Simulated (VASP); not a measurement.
## Ga16P16H (a cell with a defect): single point with PBE

Ga16P16H (a cell with a defect):

```
Ga P H
1.0
    -5.45162    5.45162   -5.45162
     5.45162    5.45162    5.45162
     5.45162   -5.45162   -5.45162
Ga P H
16 16 1
Direct
  0.99899 0.99472 0.99947
  0.99882 0.24445 0.74773
  0.00027 0.49508 0.50000
  0.00167 0.74552 0.24909
  0.25109 0.99654 0.75100
  0.24809 0.24600 0.49946
  0.24155 0.48725 0.23864
  0.25033 0.74610 0.99270
  0.50018 0.00673 0.49883
  0.49987 0.24749 0.24926
  0.49998 0.49599 0.99230
  0.49984 0.74496 0.72317
  0.74852 0.99469 0.24185
  0.74838 0.24531 0.99967
  0.75093 0.49751 0.75097
  0.75810 0.74587 0.49705
  0.00086 0.99322 0.75016
  0.99508 0.24163 0.49427
  0.99887 0.49195 0.24901
  0.00383 0.74627 0.99880
  0.25167 0.99985 0.50294
  0.24589 0.24459 0.24894
  0.25166 0.49769 0.99480
  0.25008 0.74576 0.74409
  0.49963 0.99446 0.24388
  0.49970 0.24972 0.99864
  0.49949 0.49501 0.74377
  0.49972 0.74737 0.45627
  0.74920 0.99547 0.99389
  0.74856 0.24843 0.75150
  0.75364 0.49873 0.50290
  0.74875 0.74565 0.24313
  0.50211 0.75592 0.27919
```

| Property | Result |
| --- | --- |
| Program | VASP 6.6.1 |
| Task | single point |
| Functional | PBE |
| Potentials or basis | VASP PAW PBE potentials, release 64 (Ga_d, P, H) |
| Cutoff | 400 eV |
| k mesh | 1 × 1 × 1 |
| Occupations | fermi-dirac, width 0.01 eV |
| Spin | no spin polarisation |

| Property | Result |
| --- | --- |
| Largest force | 0.335 eV/Å |

Forces on the atoms (eV/Å):
```
Ga  -0.008 -0.011  0.008
Ga   0.005  0.006  0.003
Ga  -0.005  0.010 -0.006
Ga   0.002  0.004  0.015
Ga  -0.005  0.002 -0.001
Ga   0.021  0.006  0.012
Ga  -0.006  0.012  0.010
Ga   0.006  0.005  0.024
Ga   0.042 -0.006  0.006
Ga  -0.008  0.003  0.006
Ga   0.010 -0.005 -0.006
Ga  -0.013  0.005  0.022
Ga   0.003  0.032  0.001
Ga  -0.005 -0.007 -0.001
Ga   0.017  0.019  0.008
Ga  -0.010  0.000 -0.005
P    0.014  0.001  0.011
P   -0.025  0.019  0.024
P    0.015  0.011 -0.009
P   -0.029  0.033  0.009
P   -0.011 -0.003 -0.008
P    0.011  0.029 -0.009
P   -0.039 -0.026  0.028
P    0.020 -0.010  0.014
P   -0.003  0.014  0.006
P   -0.002  0.020  0.017
P   -0.012  0.005 -0.004
P   -0.046  0.065  0.021
P    0.010  0.025 -0.009
P   -0.023 -0.008  0.000
P    0.005 -0.011  0.017
P   -0.014  0.018 -0.007
H    0.085 -0.255 -0.200
```

Levels at points of the mesh, in eV from the Fermi level:
| k point | band 142 | band 143 | band 144 | band 145 | band 146 | band 147 | band 148 | band 149 |
| --- | --- | --- | --- | --- | --- | --- | --- | --- |
| (0.00, 0.00, 0.00) | -0.99 | -0.83 | -0.83 | -0.29 | 0.72 | 0.77 | 0.77 | 0.96 |

It took 3.7 min on 1 thread of Intel(R) Xeon(R) Processor (Emerald Rapids), with other jobs on the host, peak memory 0.55 GiB.

Caveat: the k points lie up to 0.81 Å⁻¹ apart, too coarse for converged energies, forces and pressures; the cell carries a net charge on a neutralising background, which shifts energy and pressure; the cell is charged against a uniform background, so pressure and absolute levels hang on convention.
